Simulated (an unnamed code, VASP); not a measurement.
**SiC: VASP beside the unnamed code**

```xyz
12
Lattice="3.0950 0.0000 0.0000 -1.5475 2.6803 0.0000 0.0000 0.0000 15.1866" Properties=species:S:1:pos:R:3 pbc="T T T"
Si    0.0000    1.7869   12.6503
Si    1.5475    0.8934    5.0570
Si    1.5475    0.8934   10.1219
Si    0.0000    1.7869    2.5286
Si    0.0000    0.0000    7.5891
Si    0.0000    0.0000   15.1824
C     0.0000    0.0000   13.2787
C     0.0000    0.0000    5.6854
C     0.0000    1.7869   10.7521
C     1.5475    0.8934    3.1588
C     1.5475    0.8934    8.2237
C     0.0000    1.7869    0.6304
```

Alike in both runs: task single point; functional HSE06; k mesh 6 × 6 × 1; no spin polarisation.

|  | VASP | unnamed code |
| --- | --- | --- |
| version | VASP 6.6.1 | unnamed code |
| potentials or method | VASP PAW PBE potentials, release 64 (Si, C) | scalar-relativistic, plane waves, PAW |
| plane-wave cutoff (eV) | 520 | 420 |
| occupations | gaussian, width 0.01 eV | fixed |
| valence electrons in the cell | 48 | 48 |

|  | VASP | unnamed code | unnamed code less VASP |
| --- | --- | --- | --- |
| gap on the k mesh at the Fermi level (eV) | 2.92 | 2.91 | -0.004 |
| least direct gap on the mesh (eV) | 4.13 | 4.12 | -0.008 |
| pressure (GPa) | -5.1 | -4.7 | +0.36 |
| traceless stress, the component that is largest in VASP (GPa) | -0.10 | -0.11 | -0.007 |
| rms of the force components (eV/Å) | 0.006 | 0.006 | -0.0002 |

Atom by atom the forces differ by 0.001 eV/Å (rms over components). The unnamed code's warnings: stress exchange threshold loose, stress scf threshold loose.

How long it took:

|  | VASP | unnamed code |
| --- | --- | --- |
| wall time | not given | 29 s |
| run on | 1 core | 8 threads |
| processor | virtual AMD Turin | Intel Xeon Platinum 8488C (Sapphire Rapids) |
| launch command | `mpirun -np 1 vasp_std > vasp.out` | `dft run input.yaml --threads 8 --pin off --max-ram 20480MiB --backend cpu --events-out ev --progress --plain --runs-dir out` |

Each time is that of a single run on a host shared with other jobs, which can slow it. A run may also have computed things that aren't shown. The unnamed code was a development build.
